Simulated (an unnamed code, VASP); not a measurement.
**CaMg: VASP beside the unnamed code**

The input INCAR:

```
  PREC = Accurate
  ENCUT = 520
  EDIFF = 1E-6
  ISMEAR = 0
  SIGMA = 0.15
  LREAL = F
  LASPH = T
  NELM = 100
  ALGO = Normal
  ISIF = 2
  LWAVE = F
  LCHARG = T
  LELF = T
  LVHAR = T
  NBANDS = 13
```

The input KPOINTS:

```
Automatic mesh
0
Gamma
  15 15 8
```

File POSCAR:

```
CaMg
1.0
    3.7781621001      0.0000000000      0.0000000000
   -1.8890810500      3.2719843583      0.0000000000
    0.0000000000      0.0000000000      5.6222980000
Ca Mg
1 1
Direct
    0.0000000000      0.0000000000      0.5000000000
    0.6666666667      0.3333333333      0.0000000000
```

Input for the unnamed code:

```yaml
crystal:
  lattice:
    - [3.7781621001, 0.0, 0.0]
    - [-1.88908105, 3.2719843583, 0.0]
    - [0.0, 0.0, 5.622298]
  atoms:
    - { symbol: Ca, position: [0.0, 0.0, 0.5] }
    - { symbol: Mg, position: [0.6666666667, 0.3333333333, 0.0] }
basis:
  ecutwfc: 420
kpoints:
  mp_grid: { grid: [15, 15, 8] }
hamiltonian:
  xc: lda
scf:
  occupations: { method: gaussian, width: 0.15 }
output:
  forces: true
  stress: true
  eigenvalues: true
```

Change from the starting cell: strain +0.030 along x and y, +0.000 along z, atoms carried along.

Alike in both runs: task single point; functional LDA; k mesh 15 × 15 × 8; occupations gaussian, width 0.15 eV; no spin polarisation.

|  | VASP | unnamed code |
| --- | --- | --- |
| version | VASP 6.6.1 | unnamed code |
| potentials or method | VASP PAW LDA potentials, release 64 (Ca_sv, Mg) | scalar-relativistic, plane waves, PAW |
| plane-wave cutoff (eV) | 520 | 420 |
| valence electrons in the cell | 12 | 20 |

The unnamed code gave:

```
gap on the k mesh at the Fermi level (eV)                     : none
pressure (GPa)                                                : -2.6
traceless stress, the component that is largest in VASP (GPa) : -0.14
```

**Question.** Which values does VASP return?

**Answer.** gap on the k mesh at the Fermi level (eV): none; pressure (GPa): -2.8; traceless stress, the component that is largest in VASP (GPa): -0.22.

LDA's correlation is that of Perdew and Zunger in VASP and of Perdew and Wang (1992) in the unnamed code. A gap of «none» marks a metal or a gap that the smearing closes. VASP's potentials hold 12 valence electrons a cell and the unnamed code's 20, so a difference there can come from the potentials and not from the codes.
